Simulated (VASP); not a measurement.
Input of a VASP 6.6.1 run:

Contents of INCAR:

```
SYSTEM = ScAl
ALGO     = Fast           ! electronic algorithm
EDIFF    = 1E-6           ! SCF threshold, eV
ENCUT    = 520            ! plane-wave cutoff, eV
GGA      = PS             ! functional
ISIF     = 2              ! what is computed and relaxed
ISMEAR   = 0              ! smearing method
LASPH    = .True.         ! aspherical terms in the spheres
LCHARG   = .False.        ! write CHGCAR
LREAL    = .False.        ! projectors in reciprocal space
LWAVE    = .False.        ! write WAVECAR
NBANDS   = 22             ! bands
NELM     = 100            ! most SCF steps
PREC     = Accurate       ! precision mode
SIGMA    = 0.1            ! smearing width, eV
```

The input KPOINTS:

```
k-points
0
Gamma
  8 8 8
  0 0 0
```

File POSCAR:

```
ScAl
1.0
    2.2780325582     -5.3478610218      0.0368666424
    2.1011380951      5.2749700996      0.0138306946
    0.0441884418     -0.0082734916      3.7459477945
Sc Al
2 2
Direct
    0.8549726645      0.1138260522      0.2464746998
    0.1320592322      0.8601382153      0.7466630200
    0.5729345011      0.3840009570      0.2397095643
    0.4013030673      0.5775290091      0.7558236362
```

Potentials or basis: VASP PAW PBE potentials, release 64 (Sc_sv, Al).

Run with:

```bash
$ cat potpaw_PBE.64/Sc_sv/POTCAR potpaw_PBE.64/Al/POTCAR > POTCAR
$ mpirun -np 1 vasp_std > vasp.out
```

Q: Estimate the band gap on the k mesh.

A: Zero (bands 14 and 15 overlap by 1.19 eV).

Q: Estimate the pressure.

A: -3.2 GPa.

Q: Estimate the largest force.

A: 0.660 eV/Å.

Forces in eV/Å, atoms in the order of the input:
```
Sc   0.240  0.029  0.114
Sc  -0.524 -0.034 -0.054
Al   0.404  0.498  0.157
Al  -0.120 -0.493 -0.217
```

Caveat: the cell differs from its parent crystal (atoms moved at random and the cell strained at random); the cell stands under tension; the PAW data sets were made with another functional, which shifts forces and pressure a little.

A run of the PBEsol single point behind this (4 atoms in its input) needed 5.7 min of wall time on one MPI rank of AMD EPYC 9R45 (Zen 5). The host was shared with other jobs.
